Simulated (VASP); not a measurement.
Runs of VASP 6.6.1 on Ga3Se. The structure is that of space group Pm-3m (No. 221), or close to it. The cells are those of the table. 

```tsv
cell	gap on the mesh (eV)	pressure (GPa)
a = 4.259, b = 4.259, c = 4.194 Å, 4 atoms	none	3.3
a = 4.388, b = 4.388, c = 4.259 Å, 4 atoms	none	(a)
a = 4.324, b = 4.324, c = 4.388 Å, 4 atoms	none	-0.6
a = 4.194, b = 4.194, c = 4.324 Å, 4 atoms	none	3.4
a = 4.194, b = 4.194, c = 4.388 Å, 4 atoms	none	2.4
a = 4.388, b = 4.388, c = 4.194 Å, 4 atoms	none	(b)
```

Alike in all rows: task single point; level PBE+D3(BJ); potentials or basis VASP PAW PBE potentials, release 64 (Ga_d, Se); no spin polarisation; k mesh 12 × 12 × 12; cutoff (eV) 520; smearing gaussian 0.15 eV.

Estimate the missing entries.

(a) -0.5; (b) 0.2.

Caveats: the cell stands under pressure (at least some runs).

A k mesh can miss the band edges, and the runs leave out spin-orbit coupling on Ga, Se.

A gap of «none» marks levels without a gap at the run's occupations.

Timing: 6 timed runs behind this (PBE+D3(BJ) single point; inputs of 4 atoms) took 96 s to 10 min of wall time each (median 4.5 min), on one MPI rank of Intel Xeon 6975P-C (Granite Rapids) or Intel Xeon Platinum 8259CL (Skylake/Cascade Lake). The hosts were shared, so the times are rough.
